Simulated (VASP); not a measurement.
# Sn (P6_3/mmc) in VASP: single point with r2SCAN

Aim: the single point of Sn with r2SCAN.

All numbers are computed with VASP 6.6.1; they aren't measurements. Logs are shortened: lines on timing, memory, paths and dates and some standing lists are left out, and cuts for length are marked.

## (1) The cell of the first run

Symmetry: P6_3/mmc, No. 194, hexagonal system. The conventional cell has a = 4.628 Å, b = 4.628 Å, c = 7.625 Å, α = 90.00°, β = 90.00°, γ = 120.00°. Sn (site symmetry 3m) has 4 Sn at 2.84 to 2.85 Å within 3.7 Å.

This isn't the form of Sn at room conditions, which is tetragonal (white tin).

## (2) Single point, r2SCAN

The input, POSCAR:

```
Sn
1.0
    4.6282199954      0.0000000000      0.0000000000
   -2.3141099977      4.0081560903      0.0000000000
    0.0000000000      0.0000000000      7.6245005068
Sn
4
Direct
    0.6666666667      0.3333333333      0.0629078884
    0.3333333333      0.6666666667      0.5629078884
    0.6666666667      0.3333333333      0.4370921116
    0.3333333333      0.6666666667      0.9370921116
```

The input, INCAR.step1:

```
SYSTEM = Sn
PREC = Accurate
ENCUT = 550
ISMEAR = 0
SIGMA = 0.1
LREAL = .False.
LASPH = .True.
NELM = 120
NBANDS = 36
GGA = PE
ALGO = Normal
EDIFF = 1E-5
LWAVE = .True.
LCHARG = .False.
GGA_COMPAT = .False.
```

The input, INCAR.step2:

```
SYSTEM = Sn
PREC = Accurate
ENCUT = 550
EDIFF = 1E-6
ISMEAR = 0
SIGMA = 0.1
LREAL = .False.
LASPH = .True.
NELM = 120
ALGO = Normal
ISIF = 2
LWAVE = .False.
LCHARG = .False.
METAGGA = R2SCAN
LMIXTAU = .True.
NBANDS = 36
ISTART = 1
GGA_COMPAT = .False.
```

The input, KPOINTS:

```
regular mesh
0
Gamma
  12 12 6
  0 0 0
```

Potentials or basis: VASP PAW PBE potentials, release 64 (Sn_d).

On the command line:

```sh
$ cat potpaw_PBE.64/Sn_d/POTCAR > POTCAR
$ cp INCAR.step1 INCAR
$ mpirun -np 1 vasp_std > vasp.out
$ cp INCAR.step2 INCAR
$ mpirun -np 1 vasp_std > vasp.out
```

OUTCAR:

```text
SYSTEM = Sn
   PREC = Accurate
   ENCUT = 550
   EDIFF = 1E-6
   ISMEAR = 0
   LREAL = .False.
   LASPH = .True.
   NELM = 120
   ISIF = 2
   METAGGA = R2SCAN
   ISTART = 1

 ion  position               nearest neighbor table
   1  0.667  0.333  0.063-   4 2.84   4 2.84   4 2.84   3 2.85
   2  0.333  0.667  0.563-   3 2.84   3 2.84   3 2.84   4 2.85
   3  0.667  0.333  0.437-   2 2.84   2 2.84   2 2.84   1 2.85
   4  0.333  0.667  0.937-   1 2.84   1 2.84   1 2.84   2 2.85

  LATTYP: Found a hexagonal cell.
 ALAT       =     4.6282199954
 C/A-ratio  =     1.6473937095

  Lattice vectors:

 A1 = (   4.6282199954,   0.0000000000,   0.0000000000)
 A2 = (  -2.3141099977,   4.0081560903,   0.0000000000)
 A3 = (   0.0000000000,   0.0000000000,   7.6245005068)

Analysis of symmetry for initial positions (statically):
=====================================================================
 Subroutine PRICEL returns:
 Original cell was already a primitive cell.

 Routine SETGRP: Setting up the symmetry group for a
 hexagonal supercell.

 Subroutine GETGRP returns: Found 24 space group operations
 (whereof 12 operations were pure point group operations)
 out of a pool of 24 trial point group operations.

The static configuration has the point symmetry D_3d.
 The point group associated with its full space group is D_6h.

Analysis of symmetry for dynamics (positions and initial velocities):
=====================================================================
 Subroutine PRICEL returns:
 Original cell was already a primitive cell.

 Routine SETGRP: Setting up the symmetry group for a
 hexagonal supercell.

 Subroutine GETGRP returns: Found 24 space group operations
 (whereof 12 operations were pure point group operations)
 out of a pool of 24 trial point group operations.

The dynamic configuration has the point symmetry D_3d.
 The point group associated with its full space group is D_6h.

 Subroutine INISYM returns: Found 24 space group operations
 (whereof 12 operations are pure point group operations),
 and found     1 'primitive' translations

----------------------------------------------------------------------------------------

                                     Primitive cell

  volume of cell :     141.4393

  direct lattice vectors                    reciprocal lattice vectors
     4.628219995  0.000000000  0.000000000     0.216065788  0.124745641  0.000000000
    -2.314109998  4.008156090  0.000000000     0.000000000  0.249491282  0.000000000
     0.000000000  0.000000000  7.624500507     0.000000000  0.000000000  0.131156133

  length of vectors
     4.628219995  4.628219995  7.624500507     0.249491282  0.249491282  0.131156133

  position of ions in fractional coordinates (direct lattice)
     0.666666667  0.333333333  0.062907888
     0.333333333  0.666666667  0.562907888
     0.666666667  0.333333333  0.437092112
     0.333333333  0.666666667  0.937092112

  ion indices of the primitive-cell ions
   primitive index   ion index
                 1           1
                 2           2
                 3           3
                 4           4

----------------------------------------------------------------------------------------

 KPOINTS: regular mesh

Automatic generation of k-mesh.
 Grid dimensions read from file:
 generate k-points for:   12   12    6

 Generating k-lattice:

  Cartesian coordinates                     Fractional coordinates (reciprocal lattice)
     0.018005482  0.010395470  0.000000000     0.083333333  0.000000000  0.000000000
     0.000000000  0.020790940  0.000000000     0.000000000  0.083333333  0.000000000
     0.000000000  0.000000000  0.021859355     0.000000000  0.000000000  0.166666667

  Length of vectors
     0.020790940  0.020790940  0.021859355

  Shift w.r.t. Gamma in fractional coordinates (k-lattice)
     0.000000000  0.000000000  0.000000000

 Subroutine IBZKPT returns following result:
 ===========================================

 Found     76 irreducible k-points:

 Following reciprocal coordinates:
            Coordinates               Weight
  0.000000  0.000000  0.000000      1.000000
  0.083333  0.000000  0.000000      6.000000
  0.166667  0.000000  0.000000      6.000000
  0.250000  0.000000  0.000000      6.000000
  0.333333  0.000000  0.000000      6.000000
  0.416667  0.000000  0.000000      6.000000
[... 16 lines left out ...]
  0.250000  0.000000  0.166667     12.000000
  0.333333  0.000000  0.166667     12.000000
 [... further k-points ...]
   k-points           NKPTS =     76   k-points in BZ     NKDIM =     76   number of bands    NBANDS=     36
   number of dos      NEDOS =    301   number of ions     NIONS =      4
   total plane-waves  NPLWV =  77760
   dimension x,y,z NGX =    36 NGY =   36 NGZ =   60
   dimension x,y,z NGXF=    72 NGYF=   72 NGZF=  120
   ions per type =               4
   NGX,Y,Z   is equivalent  to a cutoff of  12.93, 12.93, 13.08 a.u.
   NGXF,Y,Z  is equivalent  to a cutoff of  25.86, 25.86, 26.17 a.u.
 SYSTEM =  Sn
   PREC   = accura    normal or accurate (medium, high low for compatibility)
   ISTART =      1    job   : 0-new  1-cont  2-samecut
   ICHARG =      0    charge: 1-file 2-atom 10-const
   ISPIN  =      1    spin polarized calculation?
   LNONCOLLINEAR =      F non collinear calculations
   LSORBIT =      F    spin-orbit coupling
   LASPH  =      T    aspherical Exc in radial PAW
   ENCUT  =  550.0 eV  40.42 Ry    6.36 a.u.   8.85  8.85 14.58*2*pi/ulx,y,z
   NELM   =    120;   NELMIN=  2; NELMDL=  0     # of ELM steps
   EDIFF  = 0.1E-05   stopping-criterion for ELM
   LREAL  =      F    real-space projection
   EDIFFG = 0.1E-04   stopping-criterion for IOM
   NSW    =      0    number of steps for IOM
   IBRION =     -1    ionic relax: 0-MD 1-quasi-New 2-CG
   NFREE  =      0    steps in history (QN), initial steepest desc. (CG)
   ISIF   =      2    stress and relaxation
   ISYM   =      2    0-nonsym 1-usesym 2-fastsym
   POTIM  = 0.5000    time-step for ionic-motion
   TEBEG  =    0.0;   TEEND  =   0.0 temperature during run
   PSTRESS=    0.0 pullay stress
   NELECT =      56.0000    total number of electrons
   NUPDOWN=      -1.0000    fix difference up-down
   EMIN   =  10.00;   EMAX   =-10.00  energy-range for DOS
   EFERMI =   0.00;   METHOD = LEGACY
   ISMEAR =     0;   SIGMA  =   0.10  broadening in eV -4-tet -1-fermi 0-gaus
   EFERMI_NEDOS =   21; number of points for ismear=-14 and -15
   IALGO  =     38    algorithm
   IMIX   =      4    mixing-type and parameters
     AMIX     =   0.40;   BMIX     =  1.00
     AMIX_MAG =   1.60;   BMIX_MAG =  1.00
  volume/ion in A,a.u.               =      35.36       238.62
  Fermi-wavevector in a.u.,A,eV,Ry     =   1.202119  2.271676 19.661648  1.445090
  Thomas-Fermi vector in A             =   2.337909
   LORBIT       =      0    0 simple, 1 ext, 2 COOP (PROOUT), +10 PAW based schemes
   METAGGA = R2SCAN    functional components
   LHFCALC =     F    Hartree Fock is set to
   AEXX    =    0.0000 exact exchange contribution
   IVDW    =     0    specifies the selected vdW correction
   LEPSILON=     F    determine dielectric tensor
   LRPA    =     F    only Hartree local field effects (RPA)
 non-spin polarized calculation
 Gauss-broadening in eV      SIGMA  =   0.10
  energy-cutoff  :      550.00
  volume of cell :      141.44
 maximum number of plane-waves:      4170
 NGX is ok and might be reduce to    36
   NGX = 17   NGY = 17   NGZ = 29

 number of electron      55.9999979 magnetization

 Free energy of the ion-electron system (eV)
  ---------------------------------------------------
  ext. energy  EPLUGINS =         0.00000000
  ---------------------------------------------------
  free energy    TOTEN  =       -98.93206047 eV

  energy without entropy =      -98.93141555  energy(sigma->0) =      -98.93173801

 E-fermi :   5.2643     XC(G=0):  -9.4240

 val. band max:        5.2136579318   @ k =   0.0000   0.0000   0.1667
 cond. band min:       5.3390464522   @ k =   0.0000   0.0000   0.0000
 fundamental gap:      0.1253885204
 Fermi energy:         5.2643305542

 k-point     1 :       0.0000    0.0000    0.0000
  band No.  band energies     occupation
      1     -17.1671      2.00000
      2     -17.1671      2.00000
      3     -17.1135      2.00000
      4     -17.1134      2.00000
      5     -17.1134      2.00000
      6     -17.0931      2.00000
[... 28 lines left out ...]
     35       9.1782      0.00000
     36      10.4168      0.00000

 k-point     2 :       0.0833    0.0000    0.0000
  band No.  band energies     occupation
      1     -17.1736      2.00000
      2     -17.1691      2.00000
      3     -17.1190      2.00000
      4     -17.1170      2.00000
      5     -17.1131      2.00000
      6     -17.0840      2.00000
[... 28 lines left out ...]
     35       9.4313      0.00000
     36      10.7577      0.00000

 k-point     3 :       0.1667    0.0000    0.0000
  band No.  band energies     occupation
      1     -17.1850      2.00000
      2     -17.1735      2.00000
      3     -17.1306      2.00000
      4     -17.1250      2.00000
      5     -17.1111      2.00000
      6     -17.0689      2.00000
[... 28 lines left out ...]
     35      10.0911      0.00000
     36      10.4591      0.00000

 k-point     4 :       0.2500    0.0000    0.0000
  band No.  band energies     occupation
      1     -17.1928      2.00000
      2     -17.1778      2.00000
      3     -17.1437      2.00000
      4     -17.1334      2.00000
      5     -17.1051      2.00000
      6     -17.0569      2.00000
[... 28 lines left out ...]
     35      10.5775      0.00000
     36      10.9873      0.00000

 k-point     5 :       0.3333    0.0000    0.0000
  band No.  band energies     occupation
      1     -17.1948      2.00000
      2     -17.1807      2.00000
      3     -17.1564      2.00000
      4     -17.1400      2.00000
      5     -17.0945      2.00000
      6     -17.0484      2.00000
[... 655 lines left out ...]
 k-point    22 :       0.1667    0.0000    0.1667
  band No.  band energies     occupation
      1     -17.1813      2.00000
      2     -17.1709      2.00000
      3     -17.1296      2.00000
      4     -17.1295      2.00000
      5     -17.1147      2.00000
      6     -17.0712      2.00000
[... 28 lines left out ...]
     35       9.9228      0.00000
     36      10.7536      0.00000

 k-point    23 :       0.2500    0.0000    0.1667
  band No.  band energies     occupation
      1     -17.1885      2.00000
      2     -17.1754      2.00000
      3     -17.1414      2.00000
      4     -17.1373      2.00000
      5     -17.1089      2.00000
      6     -17.0591      2.00000
[... 28 lines left out ...]
     35      10.6439      0.00000
     36      10.7876      0.00000

 k-point    24 :       0.3333    0.0000    0.1667
  band No.  band energies     occupation
      1     -17.1902      2.00000
      2     -17.1784      2.00000
      3     -17.1532      2.00000
      4     -17.1434      2.00000
      5     -17.0983      2.00000
      6     -17.0501      2.00000
[... 28 lines left out ...]
     35      11.2214      0.00000
     36      11.6951      0.00000

 [... further k-points ...]
[... 5 lines left out ...]
  --------------------------------------------------------------------------------------
  -------------------------------------------------------------------------------------
  Total       -0.0233095     -0.0233095     -0.0125431      0.0000000     -0.0000000      0.0000000
  in kB       -0.2640427     -0.2640427     -0.1420843      0.0000000     -0.0000000      0.0000000
  external PRESSURE =      -0.2233899 kB  Pullay stress =       0.0000000 kB

 VOLUME and BASIS-vectors are now :
 -----------------------------------------------------------------------------
  energy-cutoff  :      550.00
  volume of cell :      141.44
      direct lattice vectors                 reciprocal lattice vectors
     4.628219995  0.000000000  0.000000000     0.216065788  0.124745641  0.000000000
    -2.314109998  4.008156090  0.000000000     0.000000000  0.249491282  0.000000000
     0.000000000  0.000000000  7.624500507     0.000000000  0.000000000  0.131156133

 POSITION                                       TOTAL-FORCE (eV/Angst)
 -----------------------------------------------------------------------------------
      2.31411      1.33605      0.47964         0.000000      0.000000     -0.002196
     -0.00000      2.67210      4.29189        -0.000000     -0.000000     -0.002196
      2.31411      1.33605      3.33261         0.000000      0.000000      0.002196
     -0.00000      2.67210      7.14486        -0.000000     -0.000000      0.002196
 -----------------------------------------------------------------------------------
    total drift:                               -0.000000      0.000000      0.000000

  FREE ENERGIE OF THE ION-ELECTRON SYSTEM (eV)
  ---------------------------------------------------
  free  energy   TOTEN  =       -98.9320604733 eV

  energy  without entropy=      -98.9314155543  energy(sigma->0) =      -98.93173801
```

It took 7.6 min on 1 thread of Intel Xeon 6975P-C (Granite Rapids), shared host; peak memory 0.49 GiB.

What came out:

* Free energy: -98.9321 eV
* Pressure: 0.0 GPa

Forces on the atoms (eV/Å):
```
Sn   0.000  0.000 -0.002
Sn   0.000  0.000 -0.002
Sn   0.000  0.000  0.002
Sn   0.000  0.000  0.002
```

Levels at points of the mesh, in eV from the Fermi level:
```
           k point  band 26  band 27  band 28  band 29  band 30  band 31
(0.00, 0.00, 0.00)    -0.58    -0.14    -0.12     0.07     0.07     2.01
(0.50, 0.00, 0.00)    -2.59    -2.24    -1.26     0.71     1.34     3.26
(0.00, 0.00, 0.50)    -0.75    -0.75    -0.75     0.47     0.47     2.96
(0.50, 0.00, 0.50)    -2.16    -2.04    -2.04     0.56     0.56     2.09
```

Caveat: the PAW data sets were made with another functional, which shifts forces and pressure a little; spin-orbit coupling is left out, which moves the levels of the heavy elements.
